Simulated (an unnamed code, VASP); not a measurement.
## GaSb: VASP beside the unnamed code

```
Ga Sb
1.0
     0.00000    3.05900    3.05900
     3.05900    0.00000    3.05900
     3.05900    3.05900    0.00000
Ga Sb
1 1
Direct
  0.00000 0.00000 0.00000
  0.75000 0.75000 0.75000
```

Alike in both runs: task single point; functional PBE; k mesh 12 × 12 × 12; occupations fermi-dirac, width 0.08 eV; no spin polarisation.

|  | VASP | unnamed code |
| --- | --- | --- |
| version | VASP 6.6.1 | unnamed code |
| potentials or method | VASP PAW PBE potentials, release 64 (Ga_d, Sb), cutoff 520 eV | all-electron LAPW, scalar-relativistic |

```csv
,VASP,unnamed code,unnamed code less VASP
pressure (GPa),2.4,2.4,+0.03
```

The unnamed code ran all-electron here, and VASP with PAW potentials.

Spin-orbit coupling is off throughout.

Run times:

- unnamed code: 17 s of wall time on 1 thread of an Arm Neoverse V2, started by `dft run input.yaml --threads 1 --pin off --max-ram 2048MiB --backend cpu --events-out ev --progress --plain --runs-dir out`.

Each time is that of a single run on a shared host, so it is rough. A run may also have computed things that aren't shown. The unnamed code was a development build.
